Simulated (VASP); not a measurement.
# Na2IrBr (P2_1) in VASP: further runs

Na2IrBr is run at these levels: r2SCAN, LDA; tasks: single point.

Program: VASP 6.6.1. These are calculated values, not measurements. Logs are shortened: lines on timing, memory, paths and dates and some standing lists are left out, and cuts for length are marked.

### 1 The cell of the first run

The structure is monoclinic, space group P2_1 (No. 4). Conventional cell: a = 6.981 Å, b = 4.095 Å, c = 7.088 Å, α = 90.00°, β = 109.73°, γ = 90.00°. Within 3.7 Å of Na (site symmetry 1) lie 3 Br at 2.80 to 2.82 Å and 3 Ir at 2.94 to 2.95 Å. Within 3.9 Å of Na (site symmetry 1) lie 3 Br at 2.80 to 2.82 Å and 3 Ir at 2.94 to 2.96 Å and 3 Na at 3.85 to 3.87 Å. Ir (site symmetry 1) has 6 Na at 2.94 to 2.96 Å and 6 Br at 4.04 to 4.06 Å and 6 Ir at 4.09 to 4.10 Å within 4.1 Å. Within 3.7 Å of Br (site symmetry 1) lie 6 Na at 2.80 to 2.82 Å.

### 2 Single point, r2SCAN

POSCAR

```
Na2IrBr
1.0
    4.0954246400      0.0000000000      0.0000000000
    0.0000000000      6.9805318800      0.0000000000
    0.0000000000     -2.3928704200      6.6723523400
Na Ir Br
4 2 2
Direct
    0.0203700000      0.7684200000      0.2553700000
    0.5212100000      0.7679700000      0.7536400000
    0.0212100000      0.2320300000      0.7463600000
    0.5203700000      0.2315800000      0.2446300000
    0.5201300000      0.5007300000      0.0003400000
    0.0201300000      0.4992700000      0.4996600000
    0.0216200000      0.9994500000      0.9995400000
    0.5216200000      0.0005500000      0.5004600000
```

INCAR.step1

```
SYSTEM = Na2IrBr
ALGO = Normal ; EDIFF = 1E-4
ENCUT = 520 ; GGA = PE
ISMEAR = -1 ; LASPH = .True.
LCHARG = .False. ; LREAL = .False.
LWAVE = .True. ; NBANDS = 40
NELM = 100 ; PREC = Accurate
SIGMA = 0.0393
```

INCAR.step2

```
SYSTEM = Na2IrBr
ALGO = Normal ; EDIFF = 1E-6
ENCUT = 520 ; ISIF = 2
ISMEAR = -1 ; ISTART = 1
LASPH = .True. ; LCHARG = .False.
LMIXTAU = .True. ; LREAL = .False.
LWAVE = .False. ; METAGGA = R2SCAN
NBANDS = 40 ; NELM = 100
PREC = Accurate ; SIGMA = 0.0393
```

KPOINTS

```
k-points
0
Gamma
  5 3 3
  0 0 0
```

Potentials or basis: VASP PAW PBE potentials, release 64 (Na_pv, Ir, Br).

On the command line:

```console
$ cat potpaw_PBE.64/Na_pv/POTCAR potpaw_PBE.64/Ir/POTCAR potpaw_PBE.64/Br/POTCAR > POTCAR
$ cp INCAR.step1 INCAR
$ mpirun -np 1 vasp_std > vasp.out
$ cp INCAR.step2 INCAR
$ mpirun -np 1 vasp_std > vasp.out
```

OUTCAR:

```text
SYSTEM = Na2IrBr
   EDIFF = 1E-6
   ENCUT = 520
   ISIF = 2
   ISMEAR = -1
   ISTART = 1
   LASPH = .True.
   LREAL = .False.
   METAGGA = R2SCAN
   NELM = 100
   PREC = Accurate

 ion  position               nearest neighbor table
   1  0.020  0.768  0.255-   5 2.94   5 2.95   6 2.95
   2  0.521  0.768  0.754-   6 2.94   6 2.95   5 2.96
   3  0.021  0.232  0.746-   5 2.94   5 2.95   6 2.96
   4  0.520  0.232  0.245-   6 2.94   6 2.95   5 2.95
   5  0.520  0.501  0.000-   3 2.94   1 2.94   1 2.95   3 2.95   4 2.95   2 2.96
   6  0.020  0.499  0.500-   2 2.94   4 2.94   4 2.95   2 2.95   1 2.95   3 2.96
   7  0.022  0.999  1.000-
   8  0.522  0.001  0.500-

  LATTYP: Found a simple monoclinic cell.
 ALAT       =     6.9805318800
 B/A-ratio  =     0.5866923481
 C/A-ratio  =     1.0154597817
 COS(beta)  =    -0.3375731831

  Lattice vectors:

 A1 = (   0.0000000000,   6.9805318800,   0.0000000000)
 A2 = (  -4.0954246400,   0.0000000000,   0.0000000000)
 A3 = (   0.0000000000,  -2.3928704200,   6.6723523400)

Analysis of symmetry for initial positions (statically):
=====================================================================
 Subroutine PRICEL returns:
 Original cell was already a primitive cell.

 Routine SETGRP: Setting up the symmetry group for a
 simple monoclinic supercell.

 Subroutine GETGRP returns: Found  2 space group operations
 (whereof  1 operations were pure point group operations)
 out of a pool of  4 trial point group operations.

The static configuration has the point symmetry C_1 .
 The point group associated with its full space group is C_2 .

Analysis of symmetry for dynamics (positions and initial velocities):
=====================================================================
 Subroutine PRICEL returns:
 Original cell was already a primitive cell.

 Routine SETGRP: Setting up the symmetry group for a
 simple monoclinic supercell.

 Subroutine GETGRP returns: Found  2 space group operations
 (whereof  1 operations were pure point group operations)
 out of a pool of  4 trial point group operations.

The dynamic configuration has the point symmetry C_1 .
 The point group associated with its full space group is C_2 .

 Subroutine INISYM returns: Found  2 space group operations
 (whereof  1 operations are pure point group operations),
 and found     1 'primitive' translations

----------------------------------------------------------------------------------------

                                     Primitive cell

  volume of cell :     190.7508

  direct lattice vectors                    reciprocal lattice vectors
     4.095424640  0.000000000  0.000000000     0.244174924  0.000000000  0.000000000
     0.000000000  6.980531880  0.000000000     0.000000000  0.143255559  0.051374983
     0.000000000 -2.392870420  6.672352340     0.000000000  0.000000000  0.149872181

  length of vectors
     4.095424640  6.980531880  7.088449379     0.244174924  0.152189173  0.149872181

  position of ions in fractional coordinates (direct lattice)
     0.020370000  0.768420000  0.255370000
     0.521210000  0.767970000  0.753640000
     0.021210000  0.232030000  0.746360000
     0.520370000  0.231580000  0.244630000
     0.520130000  0.500730000  0.000340000
     0.020130000  0.499270000  0.499660000
     0.021620000  0.999450000  0.999540000
     0.521620000  0.000550000  0.500460000

  ion indices of the primitive-cell ions
   primitive index   ion index
                 1           1
                 2           2
                 3           3
                 4           4
                 5           5
                 6           6
                 7           7
                 8           8

----------------------------------------------------------------------------------------

 KPOINTS: k-points

Automatic generation of k-mesh.
 Grid dimensions read from file:
 generate k-points for:    5    3    3

 Generating k-lattice:

  Cartesian coordinates                     Fractional coordinates (reciprocal lattice)
     0.048834985  0.000000000  0.000000000     0.200000000  0.000000000  0.000000000
     0.000000000  0.047751853  0.017124994     0.000000000  0.333333333 -0.000000000
     0.000000000  0.000000000  0.049957394     0.000000000  0.000000000  0.333333333

  Length of vectors
     0.048834985  0.050729724  0.049957394

  Shift w.r.t. Gamma in fractional coordinates (k-lattice)
     0.000000000  0.000000000  0.000000000

 Subroutine IBZKPT returns following result:
 ===========================================

 Found     15 irreducible k-points:

 Following reciprocal coordinates:
            Coordinates               Weight
  0.000000  0.000000  0.000000      1.000000
  0.200000  0.000000  0.000000      2.000000
  0.400000  0.000000  0.000000      2.000000
  0.000000  0.333333  0.000000      2.000000
  0.200000  0.333333  0.000000      4.000000
  0.400000  0.333333  0.000000      4.000000
  0.000000  0.000000  0.333333      2.000000
  0.200000  0.000000  0.333333      4.000000
  0.400000  0.000000  0.333333      4.000000
  0.000000  0.333333  0.333333      2.000000
  0.200000  0.333333  0.333333      4.000000
  0.400000  0.333333  0.333333      4.000000
  0.000000 -0.333333  0.333333      2.000000
  0.200000 -0.333333  0.333333      4.000000
  0.400000 -0.333333  0.333333      4.000000
   k-points           NKPTS =     15   k-points in BZ     NKDIM =     15   number of bands    NBANDS=     40
   number of dos      NEDOS =    301   number of ions     NIONS =      8
   total plane-waves  NPLWV =  87480
   dimension x,y,z NGX =    30 NGY =   54 NGZ =   54
   dimension x,y,z NGXF=    60 NGYF=  108 NGZF=  108
   ions per type =               4   2   2
   NGX,Y,Z   is equivalent  to a cutoff of  12.18, 12.86, 12.66 a.u.
   NGXF,Y,Z  is equivalent  to a cutoff of  24.36, 25.72, 25.33 a.u.
 SYSTEM =  Na2IrBr
   PREC   = accura    normal or accurate (medium, high low for compatibility)
   ISTART =      1    job   : 0-new  1-cont  2-samecut
   ICHARG =      0    charge: 1-file 2-atom 10-const
   ISPIN  =      1    spin polarized calculation?
   LNONCOLLINEAR =      F non collinear calculations
   LSORBIT =      F    spin-orbit coupling
   LASPH  =      T    aspherical Exc in radial PAW
   ENCUT  =  520.0 eV  38.22 Ry    6.18 a.u.   7.61 12.98 13.18*2*pi/ulx,y,z
   NELM   =    100;   NELMIN=  2; NELMDL=  0     # of ELM steps
   EDIFF  = 0.1E-05   stopping-criterion for ELM
   LREAL  =      F    real-space projection
   EDIFFG = 0.1E-04   stopping-criterion for IOM
   NSW    =      0    number of steps for IOM
   IBRION =     -1    ionic relax: 0-MD 1-quasi-New 2-CG
   NFREE  =      0    steps in history (QN), initial steepest desc. (CG)
   ISIF   =      2    stress and relaxation
   ISYM   =      2    0-nonsym 1-usesym 2-fastsym
   POTIM  = 0.5000    time-step for ionic-motion
   TEBEG  =    0.0;   TEEND  =   0.0 temperature during run
   PSTRESS=    0.0 pullay stress
   NELECT =      60.0000    total number of electrons
   NUPDOWN=      -1.0000    fix difference up-down
   EMIN   =  10.00;   EMAX   =-10.00  energy-range for DOS
   EFERMI =   0.00;   METHOD = LEGACY
   ISMEAR =    -1;   SIGMA  =   0.04  broadening in eV -4-tet -1-fermi 0-gaus
   EFERMI_NEDOS =   21; number of points for ismear=-14 and -15
   IALGO  =     38    algorithm
   IMIX   =      4    mixing-type and parameters
     AMIX     =   0.40;   BMIX     =  1.00
     AMIX_MAG =   1.60;   BMIX_MAG =  1.00
  volume/ion in A,a.u.               =      23.84       160.91
  Fermi-wavevector in a.u.,A,eV,Ry     =   1.113362  2.103949 16.865444  1.239575
  Thomas-Fermi vector in A             =   2.249946
   LORBIT       =      0    0 simple, 1 ext, 2 COOP (PROOUT), +10 PAW based schemes
   METAGGA = R2SCAN    functional components
   LHFCALC =     F    Hartree Fock is set to
   AEXX    =    0.0000 exact exchange contribution
   IVDW    =     0    specifies the selected vdW correction
   LEPSILON=     F    determine dielectric tensor
   LRPA    =     F    only Hartree local field effects (RPA)
 non-spin polarized calculation
  energy-cutoff  :      520.00
  volume of cell :      190.75
 maximum number of plane-waves:      5166
   NGX = 15   NGY = 25   NGZ = 27

 number of electron      60.0000013 magnetization

 Free energy of the ion-electron system (eV)
  ---------------------------------------------------
  ext. energy  EPLUGINS =         0.00000000
  ---------------------------------------------------
  free energy    TOTEN  =      -142.91537877 eV

  energy without entropy =     -142.81540134  energy(sigma->0) =     -142.86539005

 E-fermi :   1.1424     XC(G=0):  -9.3623

 val. band max:        1.1375240790   @ k =   0.4000   0.3333   0.3333
 cond. band min:       1.1490274007   @ k =   0.4000  -0.3333   0.3333
 fundamental gap:      0.0115033218
 Fermi energy:         1.1424147278

 k-point     1 :       0.0000    0.0000    0.0000
  band No.  band energies     occupation
      1     -22.4458      2.00000
      2     -22.4421      2.00000
      3     -22.4335      2.00000
      4     -22.4234      2.00000
      5     -22.4205      2.00000
      6     -22.4199      2.00000
[... 32 lines left out ...]
     39       9.0202      0.00000
     40      10.0871      0.00000

 k-point     2 :       0.2000    0.0000    0.0000
  band No.  band energies     occupation
      1     -22.4431      2.00000
      2     -22.4391      2.00000
      3     -22.4319      2.00000
      4     -22.4261      2.00000
      5     -22.4230      2.00000
      6     -22.4198      2.00000
[... 32 lines left out ...]
     39       8.4840      0.00000
     40       9.2366      0.00000

 k-point     3 :       0.4000    0.0000    0.0000
  band No.  band energies     occupation
      1     -22.4378      2.00000
      2     -22.4343      2.00000
      3     -22.4322      2.00000
      4     -22.4286      2.00000
      5     -22.4277      2.00000
      6     -22.4249      2.00000
[... 32 lines left out ...]
     39       8.7928      0.00000
     40       9.0613      0.00000

 k-point     4 :       0.0000    0.3333    0.0000
  band No.  band energies     occupation
      1     -22.4413      2.00000
      2     -22.4395      2.00000
      3     -22.4319      2.00000
      4     -22.4261      2.00000
      5     -22.4232      2.00000
      6     -22.4213      2.00000
[... 32 lines left out ...]
     39       9.4899      0.00000
     40       9.5052      0.00000
[... 385 lines left out ...]
     39       8.4361      0.00000
     40       9.3044      0.00000

 k-point    14 :       0.2000   -0.3333    0.3333
  band No.  band energies     occupation
      1     -22.4404      2.00000
      2     -22.4389      2.00000
      3     -22.4305      2.00000
      4     -22.4259      2.00000
      5     -22.4251      2.00000
      6     -22.4212      2.00000
[... 32 lines left out ...]
     39       8.9417      0.00000
     40       9.0028      0.00000

 k-point    15 :       0.4000   -0.3333    0.3333
  band No.  band energies     occupation
      1     -22.4386      2.00000
      2     -22.4384      2.00000
      3     -22.4339      2.00000
      4     -22.4333      2.00000
      5     -22.4245      2.00000
      6     -22.4214      2.00000
[... 32 lines left out ...]
     39       8.0962      0.00000
     40       8.3409      0.00000

------------------------ aborting loop because EDIFF is reached ----------------------------------------

  FORCE on cell =-STRESS in cart. coord.  units (eV):
  Direction    XX          YY          ZZ          XY          YZ          ZX
  --------------------------------------------------------------------------------------
  -------------------------------------------------------------------------------------
  Total       -2.7244896      5.5053090     -1.2241053      0.0000000      2.9438912      0.0000000
  in kB      -22.8838613     46.2408553    -10.2816531      0.0000000     24.7266861      0.0000000
  external PRESSURE =       4.3584469 kB  Pullay stress =       0.0000000 kB

 VOLUME and BASIS-vectors are now :
 -----------------------------------------------------------------------------
  energy-cutoff  :      520.00
  volume of cell :      190.75
      direct lattice vectors                 reciprocal lattice vectors
     4.095424640  0.000000000  0.000000000     0.244174924  0.000000000  0.000000000
     0.000000000  6.980531880  0.000000000     0.000000000  0.143255559  0.051374983
     0.000000000 -2.392870420  6.672352340     0.000000000  0.000000000  0.149872181

 POSITION                                       TOTAL-FORCE (eV/Angst)
 -----------------------------------------------------------------------------------
      0.08342      4.75291      1.70392         0.006478      0.039248      0.075443
      2.13458      3.55748      5.02855        -0.002134      0.043345      0.051004
      0.08686     -0.16625      4.97998        -0.002134     -0.043345     -0.051004
      2.13114      1.03118      1.63226         0.006478     -0.039248     -0.075443
      2.13015      3.49455      0.00227         0.006001     -0.004369      0.000349
      0.08244      2.28955      3.33391         0.006001      0.004369     -0.000349
      0.08854      4.58492      6.66928        -0.010344     -0.010612      0.008882
      2.13626     -1.19370      3.33925        -0.010344      0.010612     -0.008882
 -----------------------------------------------------------------------------------
    total drift:                                0.001702      0.000008     -0.000025

  FREE ENERGIE OF THE ION-ELECTRON SYSTEM (eV)
  ---------------------------------------------------
  free  energy   TOTEN  =      -142.9153787669 eV

  energy  without entropy=     -142.8154013414  energy(sigma->0) =     -142.86539005
```

Wall time 5.4 min (1 thread of AMD EPYC 9R45 (Zen 5), shared host); peak memory 0.35 GiB.

Results:

```
Free energy            : -142.9154 eV
Pressure               : 0.4 GPa
Largest force          : 0.085 eV/Å
Band gap on the k mesh : zero (bands 30 and 31 overlap by 0.16 eV)
```

Forces on the atoms (eV/Å):
```
Na   0.006  0.039  0.075
Na  -0.002  0.043  0.051
Na  -0.002 -0.043 -0.051
Na   0.006 -0.039 -0.075
Ir   0.006 -0.004  0.000
Ir   0.006  0.004  0.000
Br  -0.010 -0.011  0.009
Br  -0.010  0.011 -0.009
```

Stress tensor (GPa, compression positive):
```
-2.29  0.00  0.00
 0.00  4.62  2.47
 0.00  2.47 -1.03
```

Levels at points of the mesh, in eV from the Fermi level:
| k point | band 27 | band 28 | band 29 | band 30 | band 31 | band 32 | band 33 | band 34 |
| --- | --- | --- | --- | --- | --- | --- | --- | --- |
| (0.00, 0.00, 0.00) | -0.32 | -0.31 | -0.19 | -0.14 | 0.13 | 0.74 | 2.34 | 4.62 |

Caveat: the stress differs along the axes, from -2 to 5 GPa; the PAW data sets were made with another functional, which shifts forces and pressure a little; spin-orbit coupling is left out, which moves the levels of the heavy elements.

(Continued in part 2 of 2.)

The gap in the log of VASP goes by the Fermi energy; the results here count the filled bands.